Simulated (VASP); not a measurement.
Input of a VASP 6.6.1 run:

The input INCAR:

```
PREC = Accurate
ENCUT = 520
EDIFF = 1E-6
ISMEAR = 0
SIGMA = 0.15
LREAL = False
LASPH = True
NELM = 80
ALGO = Fast
ISIF = 2
LWAVE = False
LCHARG = False
GGA = PS
NBANDS = 12
```

The input KPOINTS:

```
regular mesh
0
Gamma
  26 26 26
```

POSCAR

```
Ga
1.0
   -1.4435699467      1.4435699467      2.1084757965
    1.4435699467     -1.4435699467      2.1084757965
    1.4435699467      1.4435699467     -2.1084757965
Ga
1
Direct
    0.0000000000      0.0000000000      0.0000000000
```

Potentials or basis: VASP PAW PBE potentials, release 64 (Ga_d).

Run with:

```sh
$ cat potpaw_PBE.64/Ga_d/POTCAR > POTCAR
$ mpirun -np 1 vasp_std > vasp.out
```

**Question.** What does it give for the band gap on the k mesh?

**Answer.** Zero (an odd number of electrons rules out a gap without spin polarisation).

**Question.** Predict the pressure.

**Answer.** 0.6 GPa.

Stress tensor (GPa, compression positive):
```
0.53 0.00 0.00
0.00 0.53 0.00
0.00 0.00 0.74
```

Caveat: the PAW data sets were made with another functional, which shifts forces and pressure a little.

Time and hardware: the PBEsol single point behind this took 77 s of wall time on one MPI rank of Intel Xeon 6975P-C (Granite Rapids). The host was shared with other jobs, which can slow a run.
